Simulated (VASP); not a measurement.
# Nb (Fm-3m) in VASP: notebook, part 2 of 2

VASP 6.6.1. The steps go on from the part before.

## 3. Single point, LDA

This run uses another cell than the first one, of 16.32 Å³/atom.

INCAR reads:

```
ALGO     = Normal         # electronic algorithm
EDIFF    = 1E-6           # SCF threshold, eV
ENCUT    = 500            # plane-wave cutoff, eV
GGA_COMPAT= F            
ISIF     = 2              # what is computed and relaxed
ISMEAR   = -5             # smearing method
LASPH    = T              # aspherical terms in the spheres
LCHARG   = F              # write CHGCAR
LREAL    = F              # projectors in reciprocal space
LWAVE    = F              # write WAVECAR
NBANDS   = 12             # bands
NELM     = 120            # most SCF steps
PREC     = Accurate       # precision mode
SIGMA    = 0.1            # smearing width, eV
```

KPOINTS reads:

```
k-points
0
Gamma
  18 18 18
```

POSCAR reads:

```
Nb
1.0
    0.0000000000      2.0130774157      2.0130774157
    2.0130774157      0.0000000000      2.0130774157
    2.0130774157      2.0130774157      0.0000000000
Nb
1
Direct
    0.0000000000      0.0000000000      0.0000000000
```

Potentials or basis: VASP PAW LDA potentials, release 64 (Nb_sv).

The run is started by

```
> cat potpaw_LDA.64/Nb_sv/POTCAR > POTCAR
> mpirun -np 1 vasp_std > vasp.out
```

OUTCAR:

```text
EDIFF = 1E-6
   ENCUT = 500
   ISIF = 2
   ISMEAR = -5
   LASPH = T
   LREAL = F
   NELM = 120
   PREC = Accurate

 ion  position               nearest neighbor table
   1  0.000  0.000  0.000-

  LATTYP: Found a face centered cubic cell.
 ALAT       =     4.0261548314

  Lattice vectors:

 A1 = (   0.0000000000,   2.0130774157,   2.0130774157)
 A2 = (   2.0130774157,   0.0000000000,   2.0130774157)
 A3 = (   2.0130774157,   2.0130774157,   0.0000000000)

Analysis of symmetry for initial positions (statically):
[... 540 lines left out ...]

 [... further k-points ...]

------------------------ aborting loop because EDIFF is reached ----------------------------------------

  FORCE on cell =-STRESS in cart. coord.  units (eV):
  Direction    XX          YY          ZZ          XY          YZ          ZX
  --------------------------------------------------------------------------------------
  -------------------------------------------------------------------------------------
  Total        1.7607175      1.7607175      1.7607175     -0.0000000     -0.0000000     -0.0000000
  in kB      172.8975487    172.8975487    172.8975487     -0.0000000     -0.0000000     -0.0000000
  external PRESSURE =     172.8975487 kB  Pullay stress =       0.0000000 kB

 VOLUME and BASIS-vectors are now :
 -----------------------------------------------------------------------------
  energy-cutoff  :      500.00
  volume of cell :       16.32
      direct lattice vectors                 reciprocal lattice vectors
     0.000000000  2.013077416  2.013077416    -0.248375942  0.248375942  0.248375942
     2.013077416  0.000000000  2.013077416     0.248375942 -0.248375942  0.248375942
     2.013077416  2.013077416  0.000000000     0.248375942  0.248375942 -0.248375942

 POSITION                                       TOTAL-FORCE (eV/Angst)
 -----------------------------------------------------------------------------------
      0.00000      0.00000      0.00000        -0.000000     -0.000000      0.000000
 -----------------------------------------------------------------------------------
    total drift:                               -0.000000     -0.000000     -0.000000

  FREE ENERGIE OF THE ION-ELECTRON SYSTEM (eV)
  ---------------------------------------------------
  free  energy   TOTEN  =       -10.8186491031 eV

  energy  without entropy=      -10.8186491031  energy(sigma->0) =      -10.81864910
```

OSZICAR:

```text
N       E                     dE             d eps       ncg     rms          rms(c)
DAV:   1     0.120584233163E+03    0.12058E+03   -0.71134E+03  4712   0.107E+03
DAV:   2    -0.608634499237E+01   -0.12667E+03   -0.12217E+03  5004   0.409E+02
DAV:   3    -0.109171263649E+02   -0.48308E+01   -0.46192E+01  7072   0.722E+01
DAV:   4    -0.111801488846E+02   -0.26302E+00   -0.26050E+00  6576   0.139E+01
DAV:   5    -0.111905864147E+02   -0.10438E-01   -0.10403E-01  7136   0.245E+00    0.808E+00
DAV:   6    -0.108539815092E+02    0.33660E+00   -0.52611E-01  7644   0.953E+00    0.301E+00
DAV:   7    -0.108141182946E+02    0.39863E-01   -0.16662E-01  7696   0.525E+00    0.909E-01
DAV:   8    -0.108185904679E+02   -0.44722E-02   -0.13210E-02  5660   0.147E+00    0.265E-02
DAV:   9    -0.108186407476E+02   -0.50280E-04   -0.80313E-04  7580   0.283E-01    0.390E-02
DAV:  10    -0.108186503767E+02   -0.96291E-05   -0.14439E-05  5796   0.372E-02    0.260E-02
DAV:  11    -0.108186492878E+02    0.10889E-05   -0.13023E-05  6128   0.620E-02    0.393E-03
DAV:  12    -0.108186491031E+02    0.18466E-06   -0.45479E-07  3728   0.618E-03
   1 F= -.10818649E+02 E0= -.10818649E+02  d E =0.000000E+00
```

stdout:

```text
POSCAR found type information on POSCAR Nb
 POSCAR found :  1 types and       1 ions
 scaLAPACK will be used
 LDA part: xc-table for (Slater(with rela. corr.)+CA(PZ))
 , standard interpolation
 POSCAR, INCAR and KPOINTS ok, starting setup
 FFT: planning ... GRIDC
 FFT: planning ... GRID_SOFT
 FFT: planning ... GRID
 WAVECAR not read
 entering main loop
 -----------------------------------------------------------------------------
|                                                                             |
|           W    W    AA    RRRRR   N    N  II  N    N   GGGG   !!!           |
|           W    W   A  A   R    R  NN   N  II  NN   N  G    G  !!!           |
|           W    W  A    A  R    R  N N  N  II  N N  N  G       !!!           |
|           W WW W  AAAAAA  RRRRR   N  N N  II  N  N N  G  GGG   !            |
|           WW  WW  A    A  R   R   N   NN  II  N   NN  G    G                |
|           W    W  A    A  R    R  N    N  II  N    N   GGGG   !!!           |
|                                                                             |
|     Tetrahedron method does not include variations of the Fermi             |
|     occupations, so forces and stress will be inaccurate. We suggest        |
|     using a different smearing scheme ISMEAR = 1 or 2 for metals in         |
|     relaxations.                                                            |
|                                                                             |
 -----------------------------------------------------------------------------
```

Wall time 45 s (1 thread of AMD EPYC (Zen 3), shared host); peak memory 0.13 GiB.

Results:

```yaml
Free_energy: -10.8186 eV
Pressure: 17.3 GPa
Band_gap_on_the_k_mesh: zero (an odd number of electrons rules out a gap without spin polarisation)
```

Levels at points of the mesh, in eV from the Fermi level:
```csv
k point,band 3,band 4,band 5,band 6,band 7,band 8,band 9,band 10
"(0.00, 0.00, 0.00)",-29.60,-29.60,-6.50,-0.05,-0.05,-0.05,3.08,3.08
"(0.50, 0.00, 0.00)",-29.84,-29.84,-4.41,-0.30,-0.30,2.05,5.52,5.52
"(0.50, 0.50, 0.00)",-30.26,-30.26,-4.91,-4.10,4.58,5.49,6.23,6.23
```

Caveat: the cell stands under pressure; tetrahedron occupations give inexact forces and stress in metals.

## 4. Single point, LDA

This run uses another cell than the first one, of 17.73 Å³/atom.

INCAR reads:

```
PREC = Accurate
ENCUT = 500
EDIFF = 1E-6
ISMEAR = -1
SIGMA = 0.05
LREAL = False
LASPH = True
NELM = 120
ALGO = Normal
ISIF = 2
LWAVE = False
LCHARG = False
NBANDS = 12
GGA_COMPAT = False
```

KPOINTS reads:

```
Automatic mesh
0
Gamma
  18 18 18
```

POSCAR reads:

```
Nb
1.0
    0.0000000000      2.0698134313      2.0698134313
    2.0698134313      0.0000000000      2.0698134313
    2.0698134313      2.0698134313      0.0000000000
Nb
1
Direct
    0.0000000000      0.0000000000      0.0000000000
```

The run is started by

```
> cat potpaw_LDA.64/Nb_sv/POTCAR > POTCAR
> mpirun -np 1 vasp_std > vasp.out
```

Wall time 23 s (1 thread of Intel Xeon 8481C, shared host); peak memory 0.16 GiB.

It converged, with:

| Item | Value |
| --- | --- |
| Free energy | -10.8969 eV |
| Pressure | -0.2 GPa |
| Band gap on the k mesh | zero (an odd number of electrons rules out a gap without spin polarisation) |

Levels at points of the mesh, in eV from the Fermi level:
```
           k point  band 4  band 5  band 6  band 7  band 8  band 9
(0.00, 0.00, 0.00)  -29.85   -6.33    0.04    0.04    0.04    2.83
(0.50, 0.00, 0.00)  -30.04   -4.06   -0.18   -0.18    1.66    4.99
(0.50, 0.50, 0.00)  -30.37   -4.39   -3.62    3.98    4.96    5.62
```

## 5. Single point, LDA

This run uses another cell than the first one, of 16.32 Å³/atom.

INCAR: that of step 4 with these lines changed.

```diff
@@ -11,3 +11,5 @@
 LWAVE = False
-LCHARG = False
+LCHARG = True
+LELF = True
+LVHAR = True
 NBANDS = 12
```

KPOINTS reads:

```
regular mesh
0
Gamma
  18 18 18
```

POSCAR reads:

```
Nb
1.0
    0.0000000000      2.0130774157      2.0130774157
    2.0130774157      0.0000000000      2.0130774157
    2.0130774157      2.0130774157      0.0000000000
Nb
1
Direct
    0.0000000000      0.0000000000      0.0000000000
```

The run is started by

```
> cat potpaw_LDA.64/Nb_sv/POTCAR > POTCAR
> mpirun -np 1 vasp_std > vasp.out
```

It took 24 s on 1 thread of Intel Xeon 8481C, shared host; peak memory 0.15 GiB.

Results (log left out):

```yaml
Free_energy: -10.8236 eV
Pressure: 17.4 GPa
Band_gap_on_the_k_mesh: zero (an odd number of electrons rules out a gap without spin polarisation)
```

Levels at points of the mesh, in eV from the Fermi level:
| k point | band 2 | band 3 | band 4 | band 5 | band 6 | band 7 | band 8 | band 9 | band 10 | band 11 |
| --- | --- | --- | --- | --- | --- | --- | --- | --- | --- | --- |
| (0.00, 0.00, 0.00) | -29.59 | -29.59 | -29.59 | -6.49 | -0.04 | -0.04 | -0.04 | 3.09 | 3.09 | 11.98 |
| (0.50, 0.00, 0.00) | -31.46 | -29.83 | -29.83 | -4.41 | -0.30 | -0.30 | 2.05 | 5.52 | 5.52 | 11.79 |
| (0.50, 0.50, 0.00) | -31.33 | -30.25 | -30.25 | -4.90 | -4.09 | 4.59 | 5.49 | 6.24 | 6.24 | 12.42 |

Caveat: the cell stands under pressure.

## 6. Overview

| cell | smearing | gap on the mesh (eV) | pressure (GPa) |
| --- | --- | --- | --- |
| a = 2.243 Å, angles 60.0°, 1 atom | fermi-dirac 0.05 eV | none | 599.0 |
| a = 2.847 Å, angles 60.0°, 1 atom | tetrahedron | none | 17.3 |
| a = 2.927 Å, angles 60.0°, 1 atom | fermi-dirac 0.05 eV | none | -0.2 |
| a = 2.847 Å, angles 60.0°, 1 atom | fermi-dirac 0.05 eV | none | 17.4 |

Alike in all rows: task single point; level LDA; potentials or basis VASP PAW LDA potentials, release 64 (Nb_sv); no spin polarisation; k mesh 18 × 18 × 18; cutoff (eV) 500.

Caveats: the cell stands under pressure (at least some runs); tetrahedron occupations give inexact forces and stress in metals (at least some runs).

Total energies depend on the potentials used, so only differences within one code and one set of settings carry meaning.
